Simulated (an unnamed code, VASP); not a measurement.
## One calculation of BN, two programs

```
B N
1.0
     1.81300   -1.81300    0.00000
     1.81300    0.00000   -1.81300
     8.40670    8.40670    8.40670
B N
6 6
Direct
  0.66667 0.66667 0.05389
  0.00000 0.00000 0.77276
  0.33333 0.33333 0.19766
  0.66667 0.66667 0.48521
  0.00000 0.00000 0.34144
  0.33333 0.33333 0.62898
  0.66667 0.66667 0.37738
  0.00000 0.00000 0.23360
  0.33333 0.33333 0.52115
  0.66667 0.66667 0.80870
  0.00000 0.00000 0.66493
  0.33333 0.33333 0.08983
```

Alike in both runs: task single point; functional PBE; k mesh 10 × 10 × 2; occupations gaussian, width 0.05 eV; no spin polarisation.

|  | VASP | unnamed code |
| --- | --- | --- |
| version | VASP 6.6.1 | unnamed code |
| potentials or method | VASP PAW PBE potentials, release 64 (B, N) | scalar-relativistic, plane waves, PAW |
| plane-wave cutoff (eV) | 520 | 420 |
| valence electrons in the cell | 48 | 48 |

```csv
,VASP,unnamed code,unnamed code less VASP
gap on the k mesh at the Fermi level (eV),none,none,-
pressure (GPa),-4.2,-4.4,-0.16
"traceless stress, the component that is largest in VASP (GPa)",-1.10,-1.06,+0.042
rms of the force components (eV/Å),0.944,0.944,+0.0002
```

Atom by atom the forces differ by 0.003 eV/Å (rms over components). A gap of «none» marks a metal or a gap that the smearing closes. With one functional, cell and mesh, what is left measures potentials, basis and numerics.

Time and hardware:

|  | VASP | unnamed code |
| --- | --- | --- |
| wall time | not given | 4 s |
| run on | 1 core | 2 threads |
| processor | Intel Xeon Platinum 8559C (Emerald Rapids) | AMD EPYC 7R43 (Zen 3) |
| launch command | `mpirun -np 1 vasp_std > vasp.out` | `dft run input.yaml --threads 2 --pin off --max-ram 5120MiB --backend cpu --events-out ev --progress --plain --runs-dir out` |

Each time is that of a single run on a host shared with other jobs, which can slow it. A run may also have computed things that aren't shown. The unnamed code was a development build. These times show the scale of the cost.
